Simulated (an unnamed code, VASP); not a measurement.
Si4B in VASP and in the unnamed code

```
Si B
1.0
     4.07697    0.00000    0.00000
    -2.03849    3.53076    0.00000
     0.00000    0.00000    6.57466
Si B
4 1
Direct
  0.00000 0.00000 0.21166
  0.00000 0.00000 0.78834
  0.33333 0.66667 0.00000
  0.66667 0.33333 0.00000
  0.00000 0.00000 0.50000
```

Alike in both runs: functional PBE; k mesh 12 × 12 × 6; occupations gaussian, width 0.1 eV; no spin polarisation.

The unnamed code relaxed the structure, and its values are those at the end. VASP's run is a single point on that final structure, the one shown.

|  | VASP | unnamed code |
| --- | --- | --- |
| version | VASP 6.6.1 | unnamed code |
| potentials or method | VASP PAW PBE potentials, release 64 (Si, B) | scalar-relativistic, plane waves, PAW |
| plane-wave cutoff (eV) | 520 | 420 |
| valence electrons in the cell | 19 | 19 |

The unnamed code gave:

* gap on the k mesh at the Fermi level (eV): none
* pressure (GPa): 0.0

Estimate VASP's values.

gap on the k mesh at the Fermi level (eV): none; pressure (GPa): -0.1.

A gap of «none» marks a metal or a gap that the smearing closes.

Cost of the runs:

|  | VASP | unnamed code |
| --- | --- | --- |
| wall time | not given | 32 s |
| run on | 1 core | 1 thread |
| processor | Intel Xeon 8259CL | Intel Xeon at 2.7 GHz |
| launch command | `mpirun -np 1 vasp_std > vasp.out` | `dft run input.yaml --threads 1 --pin off --max-ram 2560MiB --backend cpu --events-out ev --progress --plain --runs-dir out` |

Each time is that of a single run on a host shared with other jobs, which can slow it. The unnamed code's time covers its whole relaxation, of 4 steps. The unnamed code was a development build.
